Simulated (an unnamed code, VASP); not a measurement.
## YbN in VASP and in the unnamed code

File INCAR:

```
ALGO = Normal
EDIFF = 1E-6
ENCUT = 520
GGA = PE
ISIF = 2
ISMEAR = -1
LASPH = True
LCHARG = False
LREAL = False
LWAVE = False
NBANDS = 22
NELM = 80
PREC = Accurate
SIGMA = 0.08
```

Contents of KPOINTS:

```
k-points
0
Gamma
  11 11 11
```

Contents of POSCAR:

```
YbN
1.0
    0.0000000000      2.6406531849      2.6406531849
    2.6406531849      0.0000000000      2.6406531849
    2.6406531849      2.6406531849      0.0000000000
Yb N
1 1
Direct
    0.0000000000      0.0000000000      0.0000000000
    0.2500000000      0.2500000000      0.2500000000
```

Input for the unnamed code:

```yaml
crystal:
  lattice:
    - [0.0, 2.6406531849, 2.6406531849]
    - [2.6406531849, 0.0, 2.6406531849]
    - [2.6406531849, 2.6406531849, 0.0]
  atoms:
    - { symbol: Yb, position: [0.0, 0.0, 0.0] }
    - { symbol: "N", position: [0.25, 0.25, 0.25] }
kpoints:
  mp_grid: { grid: [11, 11, 11] }
scf:
  occupations: { method: fermi_dirac, width: 0.08 }
hamiltonian:
  xc: pbe
  pseudopotentials: { kind: all_electron, lapw: { basis_error: 0.001 } }
output:
  forces: true
  stress: true
  eigenvalues: true
```

Change from the starting cell: volume scaled by 1.06.

Alike in both runs: task single point; functional PBE; k mesh 11 × 11 × 11; occupations fermi-dirac, width 0.08 eV; no spin polarisation.

|  | VASP | unnamed code |
| --- | --- | --- |
| version | VASP 6.6.1 | unnamed code |
| potentials or method | VASP PAW PBE potentials, release 64 (Yb, N), cutoff 520 eV | all-electron LAPW, scalar-relativistic |

|  | VASP | unnamed code | unnamed code less VASP |
| --- | --- | --- | --- |
| pressure (GPa) | -4.5 | -5.1 | -0.65 |

The unnamed code ran all-electron here, and VASP with PAW potentials.

Neither program's run includes spin-orbit coupling.
